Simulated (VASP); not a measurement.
# ZnS (F-43m) in VASP: further runs

ZnS is run at these levels: r2SCAN; tasks: single point, relaxation of cell and atoms.

Everything below comes from runs of VASP 6.6.1. Logs are shortened: lines on timing, memory, paths and dates and some standing lists are left out, and cuts for length are marked.

## (1) The cell of the first run

Symmetry: F-43m, No. 216, cubic system. Conventional cell: a = 5.367 Å, b = 5.367 Å, c = 5.367 Å, α = 90.00°, β = 90.00°, γ = 90.00°. Zn (site symmetry -43m) has 4 S at 2.32 Å within 3.1 Å. Within 3.1 Å of S (site symmetry -43m) lie 4 Zn at 2.32 Å.

## (2) Single point, r2SCAN

Contents of POSCAR:

```
ZnS
1.0
    0.0000000000      2.6834088826      2.6834088826
    2.6834088826      0.0000000000      2.6834088826
    2.6834088826      2.6834088826      0.0000000000
Zn S
1 1
Direct
    0.7500000000      0.7500000000      0.7500000000
    0.0000000000      0.0000000000      0.0000000000
```

Contents of INCAR.step1:

```
ALGO = Normal
EDIFF = 1E-4
ENCUT = 520
GGA = PE
ISMEAR = 0
LASPH = True
LCHARG = False
LREAL = False
LWAVE = True
NBANDS = 16
NELM = 60
PREC = Accurate
SIGMA = 0.01
```

Contents of INCAR.step2:

```
ALGO = Normal
EDIFF = 1E-6
ENCUT = 520
ISIF = 2
ISMEAR = 0
ISTART = 1
LASPH = True
LCHARG = True
LELF = True
LMIXTAU = True
LREAL = False
LVHAR = True
LWAVE = False
METAGGA = R2SCAN
NBANDS = 16
NELM = 60
PREC = Accurate
SIGMA = 0.01
```

Contents of KPOINTS:

```
k-points
0
Gamma
  8 8 8
```

Potentials or basis: VASP PAW PBE potentials, release 64 (Zn, S).

The run is started by

```console
> cat potpaw_PBE.64/Zn/POTCAR potpaw_PBE.64/S/POTCAR > POTCAR
> cp INCAR.step1 INCAR
> mpirun -np 1 vasp_std > vasp.out
> cp INCAR.step2 INCAR
> mpirun -np 1 vasp_std > vasp.out
```

OUTCAR:

```text
EDIFF = 1E-6
   ENCUT = 520
   ISIF = 2
   ISMEAR = 0
   ISTART = 1
   LASPH = True
   LREAL = False
   METAGGA = R2SCAN
   NELM = 60
   PREC = Accurate

 ion  position               nearest neighbor table
   1  0.750  0.750  0.750-   2 2.32   2 2.32   2 2.32   2 2.32
   2  0.000  0.000  0.000-   1 2.32   1 2.32   1 2.32   1 2.32

  LATTYP: Found a face centered cubic cell.
 ALAT       =     5.3668177652

  Lattice vectors:

 A1 = (   0.0000000000,   2.6834088826,   2.6834088826)
 A2 = (   2.6834088826,   0.0000000000,   2.6834088826)
 A3 = (   2.6834088826,   2.6834088826,   0.0000000000)

Analysis of symmetry for initial positions (statically):
=====================================================================
 Subroutine PRICEL returns:
 Original cell was already a primitive cell.

 Routine SETGRP: Setting up the symmetry group for a
 face centered cubic supercell.

 Subroutine GETGRP returns: Found 24 space group operations
 (whereof 24 operations were pure point group operations)
 out of a pool of 48 trial point group operations.

The static configuration has the point symmetry T_d .

Analysis of symmetry for dynamics (positions and initial velocities):
=====================================================================
 Subroutine PRICEL returns:
 Original cell was already a primitive cell.

 Routine SETGRP: Setting up the symmetry group for a
 face centered cubic supercell.

 Subroutine GETGRP returns: Found 24 space group operations
 (whereof 24 operations were pure point group operations)
 out of a pool of 48 trial point group operations.

The dynamic configuration has the point symmetry T_d .

 Subroutine INISYM returns: Found 24 space group operations
 (whereof 24 operations are pure point group operations),
 and found     1 'primitive' translations

----------------------------------------------------------------------------------------

                                     Primitive cell

  volume of cell :      38.6448

  direct lattice vectors                    reciprocal lattice vectors
     0.000000000  2.683408883  2.683408883    -0.186330158  0.186330158  0.186330158
     2.683408883  0.000000000  2.683408883     0.186330158 -0.186330158  0.186330158
     2.683408883  2.683408883  0.000000000     0.186330158  0.186330158 -0.186330158

  length of vectors
     3.794913235  3.794913235  3.794913235     0.322733300  0.322733300  0.322733300

  position of ions in fractional coordinates (direct lattice)
     0.750000000  0.750000000  0.750000000
     0.000000000  0.000000000  0.000000000

  ion indices of the primitive-cell ions
   primitive index   ion index
                 1           1
                 2           2

----------------------------------------------------------------------------------------

 KPOINTS: k-points

Automatic generation of k-mesh.
 Grid dimensions read from file:
 generate k-points for:    8    8    8

 Generating k-lattice:

  Cartesian coordinates                     Fractional coordinates (reciprocal lattice)
    -0.023291270  0.023291270  0.023291270     0.125000000  0.000000000  0.000000000
     0.023291270 -0.023291270  0.023291270     0.000000000  0.125000000  0.000000000
     0.023291270  0.023291270 -0.023291270     0.000000000  0.000000000  0.125000000

  Length of vectors
     0.040341662  0.040341662  0.040341662

  Shift w.r.t. Gamma in fractional coordinates (k-lattice)
     0.000000000  0.000000000  0.000000000

 Subroutine IBZKPT returns following result:
 ===========================================

 Found     29 irreducible k-points:

 Following reciprocal coordinates:
            Coordinates               Weight
  0.000000  0.000000  0.000000      1.000000
  0.125000  0.000000  0.000000      8.000000
  0.250000  0.000000  0.000000      8.000000
  0.375000  0.000000  0.000000      8.000000
  0.500000  0.000000  0.000000      4.000000
  0.125000  0.125000  0.000000      6.000000
[... 16 lines left out ...]
  0.500000  0.250000  0.125000     48.000000
 -0.375000  0.250000  0.125000     24.000000
[... 51 lines left out ...]
      4      -4.3499      2.00000
      5      -3.9842      2.00000
      6      -3.9485      2.00000
[... 8 lines left out ...]
     15      15.3983      0.00000
     16      15.8139      0.00000

 k-point     9 :       0.5000    0.1250    0.0000
  band No.  band energies     occupation
      1     -10.7718      2.00000
      2      -4.4285      2.00000
      3      -4.3920      2.00000
      4      -4.0563      2.00000
      5      -3.9490      2.00000
      6      -3.8289      2.00000
[... 8 lines left out ...]
     15      16.1653      0.00000
     16      16.3671      0.00000
[... 172 lines left out ...]
 k-point    19 :       0.5000    0.3750    0.0000
  band No.  band energies     occupation
      1     -10.5375      2.00000
      2      -4.5354      2.00000
      3      -4.2145      2.00000
      4      -4.1888      2.00000
      5      -3.9158      2.00000
      6      -3.7873      2.00000
[... 8 lines left out ...]
     15      16.4430      0.00000
     16      17.7153      0.00000

 k-point    20 :      -0.3750    0.3750    0.0000
  band No.  band energies     occupation
      1     -10.5071      2.00000
      2      -4.4586      2.00000
      3      -4.2445      2.00000
      4      -4.1071      2.00000
      5      -3.9458      2.00000
      6      -3.6235      2.00000
[... 8 lines left out ...]
     15      15.1573      0.00000
     16      18.8325      0.00000

 k-point    21 :       0.5000    0.5000    0.0000
  band No.  band energies     occupation
      1     -10.4820      2.00000
      2      -4.5756      2.00000
      3      -4.1774      2.00000
      4      -4.1774      2.00000
      5      -3.9014      2.00000
      6      -3.7615      2.00000
[... 8 lines left out ...]
     15      16.4151      0.00000
     16      17.3259      0.00000

 k-point    22 :       0.3750    0.2500    0.1250
  band No.  band energies     occupation
      1     -11.0976      2.00000
      2      -4.5284      2.00000
      3      -4.4093      2.00000
      4      -4.3818      2.00000
      5      -4.0086      2.00000
      6      -3.9431      2.00000
[... 8 lines left out ...]
     15      15.5197      0.00000
     16      17.9457      0.00000

 k-point    23 :       0.5000    0.2500    0.1250
  band No.  band energies     occupation
      1     -10.7898      2.00000
      2      -4.4318      2.00000
      3      -4.3732      2.00000
      4      -4.2173      2.00000
      5      -3.9659      2.00000
      6      -3.9138      2.00000
[... 8 lines left out ...]
     15      16.6522      0.00000
     16      17.1583      0.00000

 k-point    24 :      -0.3750    0.2500    0.1250
  band No.  band energies     occupation
      1     -10.6518      2.00000
      2      -4.4123      2.00000
      3      -4.3497      2.00000
      4      -4.0490      2.00000
      5      -3.9724      2.00000
      6      -3.7080      2.00000
[... 8 lines left out ...]
     15      16.2578      0.00000
     16      17.1424      0.00000

 [... further k-points ...]

------------------------ aborting loop because EDIFF is reached ----------------------------------------

  FORCE on cell =-STRESS in cart. coord.  units (eV):
  Direction    XX          YY          ZZ          XY          YZ          ZX
  --------------------------------------------------------------------------------------
  -------------------------------------------------------------------------------------
  Total        0.2381583      0.2381583      0.2381583      0.0000000      0.0000000      0.0000000
  in kB        9.8738311      9.8738311      9.8738311      0.0000000      0.0000000      0.0000000
  external PRESSURE =       9.8738311 kB  Pullay stress =       0.0000000 kB

 VOLUME and BASIS-vectors are now :
 -----------------------------------------------------------------------------
  energy-cutoff  :      520.00
  volume of cell :       38.64
      direct lattice vectors                 reciprocal lattice vectors
     0.000000000  2.683408883  2.683408883    -0.186330158  0.186330158  0.186330158
     2.683408883  0.000000000  2.683408883     0.186330158 -0.186330158  0.186330158
     2.683408883  2.683408883  0.000000000     0.186330158  0.186330158 -0.186330158

 POSITION                                       TOTAL-FORCE (eV/Angst)
 -----------------------------------------------------------------------------------
      4.02511      4.02511      4.02511        -0.000000     -0.000000     -0.000000
      0.00000      0.00000      0.00000         0.000000      0.000000      0.000000
 -----------------------------------------------------------------------------------
    total drift:                                0.000011      0.000011      0.000010

  FREE ENERGIE OF THE ION-ELECTRON SYSTEM (eV)
  ---------------------------------------------------
  free  energy   TOTEN  =       -18.8647901040 eV

  energy  without entropy=      -18.8647901040  energy(sigma->0) =      -18.86479010
```

It took 62 s on 1 thread of Intel Xeon Platinum 8259CL at 2.50GHz (Skylake/Cascade Lake), shared host; peak memory 0.16 GiB.

Results:

```
Free energy            : -18.8648 eV
Pressure               : 1.0 GPa
Band gap on the k mesh : 2.77 eV
```

Caveat: the PAW data sets were made with another functional, which shifts forces and pressure a little.

## (3) Relaxation of cell and atoms, r2SCAN, target pressure 1 GPa, at which the enthalpy is minimised

This run uses another cell than the first one, of 19.56 Å³/atom.

Contents of POSCAR:

```
ZnS
1.0
    0.0000000000      2.6945166844      2.6945166844
    2.6945166844      0.0000000000      2.6945166844
    2.6945166844      2.6945166844      0.0000000000
Zn S
1 1
Direct
    0.7500000000      0.7500000000      0.7500000000
    0.0000000000      0.0000000000      0.0000000000
```

Contents of INCAR.step1:

```
PREC = Accurate
ENCUT = 600
ISMEAR = 0
SIGMA = 0.01
LREAL = False
LASPH = True
NELM = 60
GGA = PE
ALGO = Normal
EDIFF = 1E-4
LWAVE = True
LCHARG = False
```

Contents of INCAR.step2:

```
PREC = Accurate
ENCUT = 600
EDIFF = 1E-7
ISMEAR = 0
SIGMA = 0.01
LREAL = False
LASPH = True
NELM = 60
ALGO = Normal
ISIF = 3
LWAVE = False
LCHARG = False
METAGGA = R2SCAN
LMIXTAU = True
IBRION = 2
NSW = 100
EDIFFG = -0.002
PSTRESS = 10.0
ISTART = 1
```

Contents of KPOINTS:

```
regular mesh
0
Gamma
  8 8 8
```

Potentials or basis: VASP PAW PBE potentials, release 64 (Zn, S).

The run is started by

```console
> cat potpaw_PBE.64/Zn/POTCAR potpaw_PBE.64/S/POTCAR > POTCAR
> cp INCAR.step1 INCAR
> mpirun -np 1 vasp_std > vasp.out
> cp INCAR.step2 INCAR
> mpirun -np 1 vasp_std > vasp.out
```

Run time: 4.4 min. Hardware: 1 thread of Intel Xeon Platinum 8259CL at 2.50GHz (Skylake/Cascade Lake), shared host; peak memory 0.18 GiB.

It converged, with:

- Free energy: -18.8664 eV
- Relaxed volume: 19.32 Å³/atom
- Relaxed cell: a = 3.795 Å, b = 3.795 Å, c = 3.795 Å, α = 60.00°, β = 60.00°, γ = 60.00°
- Space group after relaxing (to 0.1 Å): F-43m (No. 216)
- Energy change on relaxing (the run minimises the enthalpy): +0.6 meV/atom
- Ionic steps: 4
- Pressure after relaxing: 1.0 GPa
- Band gap on the k mesh: 2.77 eV

The path:
| step | energy change (eV) | largest force (eV/Å) | pressure (GPa) | volume (Å³) |
| --- | --- | --- | --- | --- |
| 1 | 0.0000 | 0.0000 | 0.00 | 39.13 |
| 2 | 0.0027 | 0.0000 | 1.44 | 38.44 |
| 3 | 0.0015 | 0.0000 | 1.09 | 38.60 |
| 4 | 0.0012 | 0.0000 | 1.00 | 38.64 |

Final structure:
```
CELL_PARAMETERS angstrom
0.00000 2.68335 2.68335
2.68335 0.00000 2.68335
2.68335 2.68335 0.00000
ATOMIC_POSITIONS crystal
Zn 0.75000 0.75000 0.75000
S 0.00000 0.00000 0.00000
```

Levels at points of the mesh, in eV from the valence-band top:
```csv
k point,band 6,band 7,band 8,band 9,band 10,band 11,band 12,band 13
"(0.00, 0.00, 0.00)",-6.01,0.00,0.00,0.00,2.77,6.89,6.89,6.89
"(0.50, 0.00, 0.00)",-5.81,-5.54,-0.92,-0.92,3.86,7.38,7.38,9.50
"(0.50, 0.50, 0.00)",-5.79,-4.70,-2.36,-2.36,3.68,4.48,11.93,12.97
```

Caveat: the cell is relaxed towards a set pressure, so the run minimises the enthalpy, not the energy; the PAW data sets were made with another functional, which shifts forces and pressure a little.

## (4) Relaxation of cell and atoms, r2SCAN, target pressure 2 GPa, at which the enthalpy is minimised

This run uses another cell than the first one, of 19.56 Å³/atom.

POSCAR is that of step 3.

Contents of INCAR.step1:

```
SYSTEM = ZnS
ALGO = Normal
EDIFF = 1E-4
ENCUT = 600
GGA = PE
ISMEAR = 0
LASPH = .TRUE.
LCHARG = .FALSE.
LREAL = .FALSE.
LWAVE = .TRUE.
NELM = 100
PREC = Accurate
SIGMA = 0.01
```

Contents of INCAR.step2:

```
SYSTEM = ZnS
ALGO = Normal
EDIFF = 1E-6
EDIFFG = -0.002
ENCUT = 600
IBRION = 2
ISIF = 3
ISMEAR = 0
ISTART = 1
LASPH = .TRUE.
LCHARG = .FALSE.
LMIXTAU = .TRUE.
LREAL = .FALSE.
LWAVE = .FALSE.
METAGGA = R2SCAN
NELM = 100
NSW = 100
PREC = Accurate
PSTRESS = 20.0
SIGMA = 0.01
```

Contents of KPOINTS:

```
k-points
0
G
  8 8 8
  0 0 0
```

The run is started by

```console
> cat potpaw_PBE.64/Zn/POTCAR potpaw_PBE.64/S/POTCAR > POTCAR
> cp INCAR.step1 INCAR
> mpirun -np 1 vasp_std > vasp.out
> cp INCAR.step2 INCAR
> mpirun -np 1 vasp_std > vasp.out
```

Wall time 5.4 min (1 thread of Intel Xeon Platinum 8259CL at 2.50GHz (Skylake/Cascade Lake), shared host); peak memory 0.18 GiB.

The run converged. Its results:

- Free energy: -18.8625 eV
- Relaxed volume: 19.10 Å³/atom
- Relaxed cell: a = 3.780 Å, b = 3.780 Å, c = 3.780 Å, α = 60.00°, β = 60.00°, γ = 60.00°
- Space group after relaxing (to 0.1 Å): F-43m (No. 216)
- Energy change on relaxing (the run minimises the enthalpy): +2.6 meV/atom
- Ionic steps: 7
- Pressure after relaxing: 2.0 GPa
- Band gap on the k mesh: 2.83 eV

Step by step:
| step | energy change (eV) | largest force (eV/Å) | pressure (GPa) | volume (Å³) |
| --- | --- | --- | --- | --- |
| 1 | 0.0000 | 0.0000 | 0.00 | 39.13 |
| 2 | 0.0117 | 0.0000 | 3.00 | 37.76 |
| 3 | 0.0058 | 0.0000 | 2.09 | 38.15 |
| 4 | 0.0053 | 0.0000 | 2.03 | 38.19 |
| 5 | 0.0051 | 0.0000 | 1.91 | 38.21 |
| 6 | 0.0051 | 0.0000 | 1.96 | 38.20 |
| 7 | 0.0051 | 0.0000 | 1.99 | 38.20 |

Final structure:
```
Zn S
1.0
     0.00000    2.67312    2.67312
     2.67312    0.00000    2.67312
     2.67312    2.67312    0.00000
Zn S
1 1
Direct
  0.75000 0.75000 0.75000
  0.00000 0.00000 0.00000
```

Levels at points of the mesh, in eV from the valence-band top:
| k point | band 5 | band 6 | band 7 | band 8 | band 9 | band 10 | band 11 | band 12 | band 13 |
| --- | --- | --- | --- | --- | --- | --- | --- | --- | --- |
| (0.00, 0.00, 0.00) | -6.05 | -6.05 | 0.00 | 0.00 | 0.00 | 2.83 | 6.88 | 6.88 | 6.88 |
| (0.50, 0.00, 0.00) | -6.01 | -5.84 | -5.62 | -0.94 | -0.94 | 3.88 | 7.37 | 7.37 | 9.54 |
| (0.50, 0.50, 0.00) | -5.96 | -5.82 | -4.74 | -2.40 | -2.40 | 3.65 | 4.47 | 12.02 | 13.05 |

Caveat: the cell is relaxed towards a set pressure, so the run minimises the enthalpy, not the energy; the PAW data sets were made with another functional, which shifts forces and pressure a little.

## (5) Relaxation of cell and atoms, r2SCAN, target pressure 4 GPa, at which the enthalpy is minimised

This run uses another cell than the first one, of 19.56 Å³/atom.

POSCAR is that of step 4.

INCAR.step1: that of step 4 with these lines changed.

```diff
@@ -10,3 +10,3 @@
 LWAVE = .TRUE.
-NELM = 100
+NELM = 60
 PREC = Accurate
```

INCAR.step2: that of step 4 with these lines changed.

```diff
@@ -15,6 +15,6 @@
 METAGGA = R2SCAN
-NELM = 100
+NELM = 60
 NSW = 100
 PREC = Accurate
-PSTRESS = 20.0
+PSTRESS = 40.0
 SIGMA = 0.01
```

KPOINTS is that of step 4.

The run is started by

```console
> cat potpaw_PBE.64/Zn/POTCAR potpaw_PBE.64/S/POTCAR > POTCAR
> cp INCAR.step1 INCAR
> mpirun -np 1 vasp_std > vasp.out
> cp INCAR.step2 INCAR
> mpirun -np 1 vasp_std > vasp.out
```

Wall time 6.6 min (1 thread of Intel Xeon Platinum 8259CL at 2.50GHz (Skylake/Cascade Lake), shared host); peak memory 0.19 GiB.

Results (log left out):

```
Free energy                                                : -18.8479 eV
Relaxed volume                                             : 18.69 Å³/atom
Relaxed cell                                               : a = 3.753 Å, b = 3.753 Å, c = 3.753 Å, α = 60.00°, β = 60.00°, γ = 60.00°
Space group after relaxing (to 0.1 Å)                      : F-43m (No. 216)
Energy change on relaxing (the run minimises the enthalpy) : +9.9 meV/atom
Ionic steps                                                : 13
Pressure after relaxing                                    : 4.0 GPa
Band gap on the k mesh                                     : 2.93 eV
```

The path:
| step | energy change (eV) | largest force (eV/Å) | pressure (GPa) | volume (Å³) |
| --- | --- | --- | --- | --- |
| 1 | 0.0000 | 0.0000 | 0.00 | 39.13 |
| 2 | 0.0507 | 0.0000 | 6.56 | 36.43 |
| 3 | 0.0211 | 0.0000 | 4.16 | 37.33 |
| 4 | 0.0195 | 0.0000 | 3.92 | 37.39 |
| 5 | 0.0195 | 0.0000 | 3.95 | 37.39 |
| 6 | 0.0196 | 0.0000 | 3.96 | 37.39 |
| 7 | 0.0196 | 0.0000 | 3.96 | 37.39 |
| 8 | 0.0196 | 0.0000 | 3.95 | 37.39 |
| 9 | 0.0196 | 0.0000 | 3.95 | 37.39 |
| 10 | 0.0196 | 0.0000 | 3.95 | 37.39 |
| 11 | 0.0196 | 0.0000 | 3.96 | 37.39 |
| 12 | 0.0197 | 0.0000 | 3.98 | 37.39 |
| 13 | 0.0198 | 0.0000 | 4.00 | 37.38 |

Final structure:
```xyz
2
Lattice="0.0000 2.6539 2.6539 2.6539 0.0000 2.6539 2.6539 2.6539 0.0000" Properties=species:S:1:pos:R:3 pbc="T T T"
Zn    3.9808    3.9808    3.9808
S     0.0000    0.0000    0.0000
```

Levels at points of the mesh, in eV from the valence-band top:
```
           k point  band 7  band 8  band 9  band 10  band 11  band 12
(0.00, 0.00, 0.00)    0.00    0.00    0.00     2.93     6.85     6.85
(0.50, 0.00, 0.00)   -5.76   -0.97   -0.97     3.92     7.35     7.35
(0.50, 0.50, 0.00)   -4.83   -2.49   -2.49     3.60     4.46    12.20
```

Caveat: the cell is relaxed towards a set pressure, so the run minimises the enthalpy, not the energy; the PAW data sets were made with another functional, which shifts forces and pressure a little.

## (6) Summary

```tsv
task	cell	cutoff (eV)	gap on the mesh (eV)	pressure (GPa)
single point	a = 3.795 Å, angles 60.0°, 2 atoms	520	2.77	1.0
relaxation of cell and atoms	relaxed to 1 GPa from a = 3.811 Å, angles 60.0°, 2 atoms	600	2.77	1.0
relaxation of cell and atoms	relaxed to 2 GPa from a = 3.811 Å, angles 60.0°, 2 atoms	600	2.83	2.0
relaxation of cell and atoms	relaxed to 4 GPa from a = 3.811 Å, angles 60.0°, 2 atoms	600	2.93	4.0
```

Alike in all rows: level r2SCAN; potentials or basis VASP PAW PBE potentials, release 64 (Zn, S); no spin polarisation; k mesh 8 × 8 × 8; smearing gaussian 0.01 eV.

Caveats: the PAW data sets were made with another functional, which shifts forces and pressure a little; the cell is relaxed towards a set pressure, so the run minimises the enthalpy, not the energy (at least some runs).

Absolute energies hang on the potentials; compare differences alone.
